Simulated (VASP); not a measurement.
Cs2Br: single point with PBE

Crystal: Cs2Br.

```
Cs Br
1.0
     7.15396    0.00000    0.00000
     0.00000    7.37179    0.00000
     0.00000    0.00000    4.81517
Cs Br
4 2
Direct
  0.22500 0.82500 0.50000
  0.72500 0.67500 0.00000
  0.77500 0.17500 0.50000
  0.27500 0.32500 0.00000
  0.50000 0.50000 0.50000
  0.00000 0.00000 0.00000
```

```
Program             : VASP 6.6.1
Task                : single point
Functional          : PBE
Potentials or basis : VASP PAW PBE potentials, release 64 (Cs_sv, Br)
Cutoff              : 520 eV
k mesh              : 4 × 4 × 4
Occupations         : gaussian, width 0.1 eV
Spin                : no spin polarisation
```

```yaml
Pressure: 9.1 GPa
Largest_force: 0.206 eV/Å
Band_gap_on_the_k_mesh: zero (bands 25 and 26 overlap by 0.75 eV)
```

Forces on the atoms (eV/Å):
```
Cs   0.204  0.032  0.000
Cs   0.204 -0.032  0.000
Cs  -0.204 -0.032  0.000
Cs  -0.204  0.032  0.000
Br   0.000  0.000  0.000
Br   0.000  0.000  0.000
```

Stress tensor (GPa, compression positive):
```
9.27 0.00 0.00
0.00 9.19 0.00
0.00 0.00 8.97
```

Levels at points of the mesh, in eV from the Fermi level:
```
           k point  band 21  band 22  band 23  band 24  band 25  band 26  band 27  band 28  band 29  band 30
(0.00, 0.00, 0.00)    -5.78    -5.06    -5.01    -4.85    -1.48     0.07     1.08     1.29     1.39     1.51
(0.50, 0.00, 0.00)    -5.42    -5.42    -5.29    -5.29    -0.21    -0.21     0.68     0.68     1.71     1.71
(0.00, 0.50, 0.00)    -5.42    -5.42    -5.27    -5.27    -0.32    -0.32     0.63     0.63     1.55     1.55
(0.50, 0.50, 0.00)    -5.40    -5.40    -5.04    -5.04     0.16     0.16     0.61     0.61     1.52     1.52
(0.00, 0.00, 0.50)    -5.20    -5.20    -5.04    -5.04     0.17     0.17     0.73     0.73     0.73     0.73
(0.50, 0.00, 0.50)    -5.06    -5.06    -4.50    -4.50     0.44     0.44     0.56     0.56     0.99     0.99
(0.00, 0.50, 0.50)    -5.06    -5.06    -4.51    -4.51    -0.07    -0.07     0.62     0.62     0.68     0.68
(0.50, 0.50, 0.50)    -5.23    -5.23    -5.10    -5.10    -0.09    -0.09     0.87     0.87     1.07     1.07
```

Wall time 8.2 min on 1 thread of Oxide Virtual Turin-like Processor, on a shared host, peak memory 0.39 GiB.

Caveat: the cell stands under pressure; spin-orbit coupling is left out, which moves the levels of the heavy elements.
